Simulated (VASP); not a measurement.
# AlC (Fd-3m) in VASP: single point with PBE

Aim: the single point of AlC with PBE.

All numbers are computed with VASP 6.6.1; they aren't measurements. Logs are shortened: lines on timing, memory, paths and dates and some standing lists are left out, and cuts for length are marked.

## Step 1: The cell of the first run

The structure is cubic, space group Fd-3m (No. 227). Conventional cell: a = 8.406 Å, b = 8.406 Å, c = 8.406 Å, α = 90.00°, β = 90.00°, γ = 90.00°. Within 2.4 Å of Al (site symmetry -3m) lie 2 C at 1.82 Å. Within 4.6 Å of C (site symmetry -43m) lie 12 Al at 3.48 Å and 14 C at 3.64 to 4.20 Å. C (site symmetry -43m) has 4 Al at 1.82 Å within 2.4 Å.

The cell was generated, and may not be a known phase.

## Step 2: Single point, PBE

Input file INCAR:

```
SYSTEM = AlC
  ALGO = Normal
  EDIFF = 1E-6
  ENCUT = 600
  GGA = PE
  GGA_COMPAT = .False.
  ISIF = 2
  ISMEAR = 0
  LASPH = .True.
  LCHARG = .True.
  LELF = .True.
  LREAL = .False.
  LVHAR = .True.
  LWAVE = .False.
  NBANDS = 24
  NELM = 120
  PREC = Accurate
  SIGMA = 0.2
```

Input file KPOINTS:

```
k-points
0
Gamma
  4 4 4
  0 0 0
```

Input file POSCAR:

```
AlC
1.0
    0.0000000000      4.2030145136      4.2030145136
    4.2030145136      0.0000000000      4.2030145136
    4.2030145136      4.2030145136      0.0000000000
Al C
4 4
Direct
    0.8749969007      0.8749969007      0.8749969007
    0.8749969007      0.8749969007      0.3750092978
    0.8749969007      0.3750092978      0.8749969007
    0.3750092978      0.8749969007      0.8749969007
    0.5000000000      0.5000000000      0.5000000000
    0.7500000000      0.7500000000      0.7500000000
    0.0000000000      0.0000000000      0.0000000000
    0.2500000000      0.2500000000      0.2500000000
```

Potentials or basis: VASP PAW PBE potentials, release 64 (Al, C).

The run is started by

```console
cat potpaw_PBE.64/Al/POTCAR potpaw_PBE.64/C/POTCAR > POTCAR
mpirun -np 1 vasp_std > vasp.out
```

OUTCAR:

```text
SYSTEM = AlC
   EDIFF = 1E-6
   ENCUT = 600
   GGA = PE
   ISIF = 2
   ISMEAR = 0
   LASPH = .True.
   LREAL = .False.
   NELM = 120
   PREC = Accurate

 ion  position               nearest neighbor table
   1  0.875  0.875  0.875-   6 1.82   7 1.82   4 2.97   2 2.97   3 2.97   2 2.97   4 2.97   3 2.97

   2  0.875  0.875  0.375-   6 1.82   7 1.82   4 2.97   1 2.97   3 2.97   3 2.97   4 2.97   1 2.97

   3  0.875  0.375  0.875-   6 1.82   7 1.82   4 2.97   1 2.97   2 2.97   4 2.97   2 2.97   1 2.97

   4  0.375  0.875  0.875-   6 1.82   7 1.82   3 2.97   1 2.97   2 2.97   3 2.97   2 2.97   1 2.97

   5  0.500  0.500  0.500-
   6  0.750  0.750  0.750-   1 1.82   2 1.82   3 1.82   4 1.82
   7  0.000  0.000  0.000-   2 1.82   3 1.82   4 1.82   1 1.82
   8  0.250  0.250  0.250-

  LATTYP: Found a face centered cubic cell.
 ALAT       =     8.4060290272

  Lattice vectors:

 A1 = (   0.0000000000,   4.2030145136,   4.2030145136)
 A2 = (   4.2030145136,   0.0000000000,   4.2030145136)
 A3 = (   4.2030145136,   4.2030145136,   0.0000000000)

Analysis of symmetry for initial positions (statically):
=====================================================================
 Subroutine PRICEL returns:
 Original cell was already a primitive cell.

 Routine SETGRP: Setting up the symmetry group for a
 face centered cubic supercell.

 Subroutine GETGRP returns: Found 24 space group operations
 (whereof 24 operations were pure point group operations)
 out of a pool of 48 trial point group operations.

The static configuration has the point symmetry T_d .

Analysis of symmetry for dynamics (positions and initial velocities):
=====================================================================
 Subroutine PRICEL returns:
 Original cell was already a primitive cell.

 Routine SETGRP: Setting up the symmetry group for a
 face centered cubic supercell.

 Subroutine GETGRP returns: Found 24 space group operations
 (whereof 24 operations were pure point group operations)
 out of a pool of 48 trial point group operations.

The dynamic configuration has the point symmetry T_d .

 Subroutine INISYM returns: Found 24 space group operations
 (whereof 24 operations are pure point group operations),
 and found     1 'primitive' translations

----------------------------------------------------------------------------------------

                                     Primitive cell

  volume of cell :     148.4953

  direct lattice vectors                    reciprocal lattice vectors
     0.000000000  4.203014514  4.203014514    -0.118962235  0.118962235  0.118962235
     4.203014514  0.000000000  4.203014514     0.118962235 -0.118962235  0.118962235
     4.203014514  4.203014514  0.000000000     0.118962235  0.118962235 -0.118962235

  length of vectors
     5.943960128  5.943960128  5.943960128     0.206048635  0.206048635  0.206048635

  position of ions in fractional coordinates (direct lattice)
     0.874996901  0.874996901  0.874996901
     0.874996901  0.874996901  0.375009298
     0.874996901  0.375009298  0.874996901
     0.375009298  0.874996901  0.874996901
     0.500000000  0.500000000  0.500000000
     0.750000000  0.750000000  0.750000000
     0.000000000  0.000000000  0.000000000
     0.250000000  0.250000000  0.250000000

  ion indices of the primitive-cell ions
   primitive index   ion index
                 1           1
                 2           2
                 3           3
                 4           4
                 5           5
                 6           6
                 7           7
                 8           8

----------------------------------------------------------------------------------------

 KPOINTS: k-points

Automatic generation of k-mesh.
 Grid dimensions read from file:
 generate k-points for:    4    4    4

 Generating k-lattice:

  Cartesian coordinates                     Fractional coordinates (reciprocal lattice)
    -0.029740559  0.029740559  0.029740559     0.250000000  0.000000000  0.000000000
     0.029740559 -0.029740559  0.029740559     0.000000000  0.250000000  0.000000000
     0.029740559  0.029740559 -0.029740559     0.000000000  0.000000000  0.250000000

  Length of vectors
     0.051512159  0.051512159  0.051512159

  Shift w.r.t. Gamma in fractional coordinates (k-lattice)
     0.000000000  0.000000000  0.000000000

 Subroutine IBZKPT returns following result:
 ===========================================

 Found      8 irreducible k-points:

 Following reciprocal coordinates:
            Coordinates               Weight
  0.000000  0.000000  0.000000      1.000000
  0.250000  0.000000  0.000000      8.000000
  0.500000  0.000000  0.000000      4.000000
  0.250000  0.250000  0.000000      6.000000
  0.500000  0.250000  0.000000     24.000000
 -0.250000  0.250000  0.000000     12.000000
  0.500000  0.500000  0.000000      3.000000
 -0.250000  0.500000  0.250000      6.000000
   k-points           NKPTS =      8   k-points in BZ     NKDIM =      8   number of bands    NBANDS=     24
   number of dos      NEDOS =    301   number of ions     NIONS =      8
   total plane-waves  NPLWV = 110592
   dimension x,y,z NGX =    48 NGY =   48 NGZ =   48
   dimension x,y,z NGXF=    96 NGYF=   96 NGZF=   96
   ions per type =               4   4
   NGX,Y,Z   is equivalent  to a cutoff of  13.43, 13.43, 13.43 a.u.
   NGXF,Y,Z  is equivalent  to a cutoff of  26.85, 26.85, 26.85 a.u.
 SYSTEM =  AlC
   PREC   = accura    normal or accurate (medium, high low for compatibility)
   ISTART =      0    job   : 0-new  1-cont  2-samecut
   ICHARG =      2    charge: 1-file 2-atom 10-const
   ISPIN  =      1    spin polarized calculation?
   LNONCOLLINEAR =      F non collinear calculations
   LSORBIT =      F    spin-orbit coupling
   LASPH  =      T    aspherical Exc in radial PAW
   ENCUT  =  600.0 eV  44.10 Ry    6.64 a.u.  11.87 11.87 11.87*2*pi/ulx,y,z
   NELM   =    120;   NELMIN=  2; NELMDL= -5     # of ELM steps
   EDIFF  = 0.1E-05   stopping-criterion for ELM
   LREAL  =      F    real-space projection
   EDIFFG = 0.1E-04   stopping-criterion for IOM
   NSW    =      0    number of steps for IOM
   IBRION =     -1    ionic relax: 0-MD 1-quasi-New 2-CG
   NFREE  =      0    steps in history (QN), initial steepest desc. (CG)
   ISIF   =      2    stress and relaxation
   ISYM   =      2    0-nonsym 1-usesym 2-fastsym
   POTIM  = 0.5000    time-step for ionic-motion
   TEBEG  =    0.0;   TEEND  =   0.0 temperature during run
   PSTRESS=    0.0 pullay stress
   NELECT =      28.0000    total number of electrons
   NUPDOWN=      -1.0000    fix difference up-down
   EMIN   =  10.00;   EMAX   =-10.00  energy-range for DOS
   EFERMI =   0.00;   METHOD = LEGACY
   ISMEAR =     0;   SIGMA  =   0.20  broadening in eV -4-tet -1-fermi 0-gaus
   EFERMI_NEDOS =   21; number of points for ismear=-14 and -15
   IALGO  =     38    algorithm
   IMIX   =      4    mixing-type and parameters
     AMIX     =   0.40;   BMIX     =  1.00
     AMIX_MAG =   1.60;   BMIX_MAG =  1.00
  volume/ion in A,a.u.               =      18.56       125.26
  Fermi-wavevector in a.u.,A,eV,Ry     =   0.938764  1.774008 11.990524  0.881279
  Thomas-Fermi vector in A             =   2.066009
   LORBIT       =      0    0 simple, 1 ext, 2 COOP (PROOUT), +10 PAW based schemes
   GGA     = PE    functional components
   LHFCALC =     F    Hartree Fock is set to
   AEXX    =    0.0000 exact exchange contribution
   IVDW    =     0    specifies the selected vdW correction
   LEPSILON=     F    determine dielectric tensor
   LRPA    =     F    only Hartree local field effects (RPA)
 non-spin polarized calculation
 Gauss-broadening in eV      SIGMA  =   0.20
  energy-cutoff  :      600.00
  volume of cell :      148.50
 maximum number of plane-waves:      4988
   NGX = 23   NGY = 23   NGZ = 23

 number of electron      27.9999999 magnetization

 Free energy of the ion-electron system (eV)
  ---------------------------------------------------
  ext. energy  EPLUGINS =         0.00000000
  ---------------------------------------------------
  free energy    TOTEN  =       -35.41004148 eV

  energy without entropy =      -35.26279178  energy(sigma->0) =      -35.33641663

 E-fermi :   3.5578     XC(G=0):  -8.7425

 val. band max:        3.4294697919   @ k =   0.5000   0.2500   0.0000
 cond. band min:       3.5700652811   @ k =  -0.2500   0.2500   0.0000
 fundamental gap:      0.1405954892
 Fermi energy:         3.5577958292

 k-point     1 :       0.0000    0.0000    0.0000
  band No.  band energies     occupation
      1     -10.2941      2.00000
      2      -8.8689      2.00000
      3      -5.0255      2.00000
      4      -4.2208      2.00000
      5      -2.7116      2.00000
      6      -2.7116      2.00000
[... 16 lines left out ...]
     23       7.8895      0.00000
     24       7.8895      0.00000

 k-point     2 :       0.2500    0.0000    0.0000
  band No.  band energies     occupation
      1     -10.1547      2.00000
      2      -9.0402      2.00000
      3      -5.0903      2.00000
      4      -4.3357      2.00000
      5      -2.8611      2.00000
      6      -2.8611      2.00000
[... 16 lines left out ...]
     23       7.5460      0.00000
     24       7.7352      0.00000

 k-point     3 :       0.5000    0.0000    0.0000
  band No.  band energies     occupation
      1      -9.9529      2.00000
      2      -9.2720      2.00000
      3      -5.1762      2.00000
      4      -4.4715      2.00000
      5      -2.9748      2.00000
      6      -2.9748      2.00000
[... 16 lines left out ...]
     23       6.9086      0.00000
     24       7.1507      0.00000
[... 82 lines left out ...]
 k-point     7 :       0.5000    0.5000    0.0000
  band No.  band energies     occupation
      1      -9.6208      2.00000
      2      -9.6200      2.00000
      3      -4.8363      2.00000
      4      -4.8363      2.00000
      5      -3.2995      2.00000
      6      -3.2995      2.00000
[... 16 lines left out ...]
     23       7.2586      0.00000
     24       7.2586      0.00000

 k-point     8 :      -0.2500    0.5000    0.2500
  band No.  band energies     occupation
      1      -9.6197      2.00000
      2      -9.6189      2.00000
      3      -4.9124      2.00000
      4      -4.9123      2.00000
      5      -2.9954      2.00000
      6      -2.9954      2.00000
[... 16 lines left out ...]
     23       7.5506      0.00000
     24       7.5506      0.00000

------------------------ aborting loop because EDIFF is reached ----------------------------------------

  FORCE on cell =-STRESS in cart. coord.  units (eV):
  Direction    XX          YY          ZZ          XY          YZ          ZX
  --------------------------------------------------------------------------------------
  -------------------------------------------------------------------------------------
  Total        0.3071976      0.3071976      0.3071976     -0.0000000     -0.0000000      0.0000000
  in kB        3.3144830      3.3144830      3.3144830     -0.0000000     -0.0000000      0.0000000
  external PRESSURE =       3.3144830 kB  Pullay stress =       0.0000000 kB

 VOLUME and BASIS-vectors are now :
 -----------------------------------------------------------------------------
  energy-cutoff  :      600.00
  volume of cell :      148.50
      direct lattice vectors                 reciprocal lattice vectors
     0.000000000  4.203014514  4.203014514    -0.118962235  0.118962235  0.118962235
     4.203014514  0.000000000  4.203014514     0.118962235 -0.118962235  0.118962235
     4.203014514  4.203014514  0.000000000     0.118962235  0.118962235 -0.118962235

 POSITION                                       TOTAL-FORCE (eV/Angst)
 -----------------------------------------------------------------------------------
      7.35525      7.35525      7.35525         0.001331      0.001331      0.001331
      5.25379      5.25379      7.35525        -0.001331     -0.001331      0.001331
      5.25379      7.35525      5.25379        -0.001331      0.001331     -0.001331
      7.35525      5.25379      5.25379         0.001331     -0.001331     -0.001331
      4.20301      4.20301      4.20301        -0.000000     -0.000000     -0.000000
      6.30452      6.30452      6.30452        -0.000000     -0.000000     -0.000000
      0.00000      0.00000      0.00000        -0.000000     -0.000000     -0.000000
      2.10151      2.10151      2.10151        -0.000000     -0.000000     -0.000000
 -----------------------------------------------------------------------------------
    total drift:                               -0.000000     -0.000000     -0.000000

  FREE ENERGIE OF THE ION-ELECTRON SYSTEM (eV)
  ---------------------------------------------------
  free  energy   TOTEN  =       -35.4100414752 eV

  energy  without entropy=      -35.2627917787  energy(sigma->0) =      -35.33641663
```

Wall time 47 s (1 thread of Intel Xeon (Emerald Rapids), shared host); peak memory 0.31 GiB.

Results:

```yaml
Free_energy: -35.4100 eV
Pressure: 0.3 GPa
Band_gap_on_the_k_mesh: zero (filled and empty bands touch)
```

The gap in the log of VASP goes by the Fermi energy; the results here count the filled bands.